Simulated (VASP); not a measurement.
Wanted: the native input for a VASP 6.6.1 run.

```yaml
Task: relaxation of the atoms
Functional: PBEsol
Potentials_or_basis: VASP PAW PBE potentials, release 64 (P, In_d)
Cutoff: 450 eV
k_mesh: 7 × 7 × 1
Occupations: gaussian, width 0.05 eV
Spin: no spin polarisation
Dipole_correction: yes
Atoms_held_fixed_from_0: "[0, 1, 3]"
Further_INCAR_settings: ALGO = Normal; EDIFF = 1e-07; NELMDL = -8; IBRION = 2; EDIFFG = -0.03; NSW = 90
```

The structure of InP lies in POSCAR:

```
InP
1.0
    4.1565024027      0.0000000000      0.0000000000
    0.0000000000      4.1565024027      0.0000000000
    0.0000000000      0.0000000000     24.3477275875
P In
3 3
Selective dynamics
Direct
    0.0000000000      0.5000000000      0.3491085552  F F F
    0.5000000000      0.0000000000      0.4698217110  F F F
    0.0000000000      0.5000000000      0.5905348669  T T T
    0.5000000000      0.5000000000      0.4094651331  F F F
    0.0000000000      0.0000000000      0.5301782890  T T T
    0.5000000000      0.5000000000      0.6508914448  T T T
```

These files were run (other wordings do the same):

INCAR

```
ALGO     = Normal         # electronic algorithm
DIPOL    = 0.5 0.5 0.500
EDIFF    = 1E-7           # SCF threshold, eV
EDIFFG   = -0.03          # ionic threshold
ENCUT    = 450            # plane-wave cutoff, eV
GGA      = PS             # functional
GGA_COMPAT= False        
IBRION   = 2              # ionic algorithm
IDIPOL   = 3            
ISIF     = 2              # what is computed and relaxed
ISMEAR   = 0              # smearing method
LASPH    = True           # aspherical terms in the spheres
LCHARG   = False          # write CHGCAR
LDIPOL   = True         
LREAL    = False          # projectors in reciprocal space
LWAVE    = False          # write WAVECAR
NELM     = 120            # most SCF steps
NELMDL   = -8           
NELMIN   = 4            
NSW      = 90             # ionic steps
PREC     = Accurate       # precision mode
SIGMA    = 0.05           # smearing width, eV
```

KPOINTS

```
k-points
0
Gamma
  7 7 1
```

Potentials or basis: VASP PAW PBE potentials, release 64 (P, In_d).

Run with:

```sh
$ cat potpaw_PBE.64/P/POTCAR potpaw_PBE.64/In_d/POTCAR > POTCAR
$ mpirun -np 1 vasp_std > vasp.out
```

Results of the run:

```
Energy gained by relaxing : 3.0 meV/atom
Ionic steps               : 6
Band gap on the k mesh    : zero (bands 27 and 28 overlap by 0.40 eV)
```

Caveat: spin-orbit coupling is left out, which moves the levels of the heavy elements.

It took 19 min on 1 thread of Oxide Virtual Turin-like Processor, with other jobs on the host, peak memory 0.46 GiB.
